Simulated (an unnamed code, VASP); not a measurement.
**One calculation of KEuCu3, two programs**

File INCAR:

```
  PREC = Accurate
  ENCUT = 600
  EDIFF = 1E-6
  ISMEAR = 0
  SIGMA = 0.1
  LREAL = F
  LASPH = T
  NELM = 150
  ALGO = Normal
  ISIF = 3
  LWAVE = F
  LCHARG = F
  ISPIN = 2
  MAGMOM = 0 7 0 0 0
  LORBIT = 11
  LMAXMIX = 6
  GGA = PE
  IBRION = 2
  NSW = 90
  EDIFFG = -0.04
```

The input KPOINTS:

```
Automatic mesh
0
Gamma
  4 4 4
```

The input POSCAR:

```
KEuCu3
1.0
    4.6976899200      0.0000000000      0.0000000000
    0.0000000000      4.6976899200      0.0000000000
    0.0000000000      0.0000000000      4.6976899200
K Eu Cu
1 1 3
Direct
    0.0000000000      0.0000000000      0.0000000000
    0.5000000000      0.5000000000      0.5000000000
    0.5000000000      0.5000000000      0.0000000000
    0.5000000000      0.0000000000      0.5000000000
    0.0000000000      0.5000000000      0.5000000000
```

Input for the unnamed code:

```yaml
crystal:
  lattice:
    - [4.69768992, 0.0, 0.0]
    - [0.0, 4.69768992, 0.0]
    - [0.0, 0.0, 4.69768992]
  atoms:
    - { symbol: K, position: [0.0, 0.0, 0.0] }
    - { symbol: Eu, position: [0.5, 0.5, 0.5], spin: 7.0 }
    - { symbol: Cu, position: [0.5, 0.5, 0.0] }
    - { symbol: Cu, position: [0.5, 0.0, 0.5] }
    - { symbol: Cu, position: [0.0, 0.5, 0.5] }
basis:
  ecutwfc: 420
kpoints:
  mp_grid: { grid: [4, 4, 4] }
hamiltonian:
  xc: pbe
scf:
  occupations: { method: gaussian, width: 0.1 }
  lower_state_search: "off"
output:
  forces: true
  stress: true
  eigenvalues: true
  populations: true
magnetization:
  spin_polarized: true
relax:
  adjacent_minimum: "off"
  f_tol: 0.04
  max_steps: 70
  cell: { stress_tol: 0.4 }
```

Change from the starting cell: species swapped into the CsYbCl3 type (Pm-3m, No. 221).

Alike in both runs: task relaxation of cell and atoms; functional PBE; k mesh 4 × 4 × 4; occupations gaussian, width 0.1 eV; collinear spin.

|  | VASP | unnamed code |
| --- | --- | --- |
| version | VASP 6.6.1 | unnamed code |
| potentials or method | VASP PAW PBE potentials, release 64 (K_sv, Eu, Cu), cutoff 600 eV | scalar-relativistic, plane waves, PAW |
| valence electrons in the cell | 59 | 83 |

The unnamed code gave:

```
gap on the k mesh at the Fermi level, each at its own relaxed structure (eV)  : none
net moment per atom (μB)                                                      : 1.38
size of the moment on the site where the two differ most (μB)                 : 6.65
relaxed volume (Å³/atom)                                                      : 34.75
relaxed length of the cell vector where the two differ most in proportion (Å) : 5.580
```

Q: Estimate VASP's values.

A: gap on the k mesh at the Fermi level, each at its own relaxed structure (eV): none; net moment per atom (μB): 1.38; size of the moment on the site where the two differ most (μB): 6.54; relaxed volume (Å³/atom): 34.71; relaxed length of the cell vector where the two differ most in proportion (Å): 5.578.

Site moments also hang on the region over which each program counts them. A gap of «none» marks a metal or a gap that the smearing closes. VASP's potentials hold 59 valence electrons a cell and the unnamed code's 83, so a difference there can come from the potentials and not from the codes.

Neither program's run includes spin-orbit coupling. Noted on VASP's run: the volume moved by over 15 %.

Cost of the runs:

|  | unnamed code | VASP |
| --- | --- | --- |
| wall time | 101 s | not given |
| run on | 1 thread | 1 core |
| processor | Arm Neoverse V2 | AMD EPYC 9R45 (Zen 5) |
| launch command | `dft run input.yaml --threads 1 --pin off --max-ram 2048MiB --backend cpu --events-out ev --progress --plain --runs-dir out` | `mpirun -np 1 vasp_std > vasp.out` |

Each run was timed once on a host shared with other jobs, which can slow it. The unnamed code's time covers its whole relaxation, of 9 steps. The unnamed code was a development build.
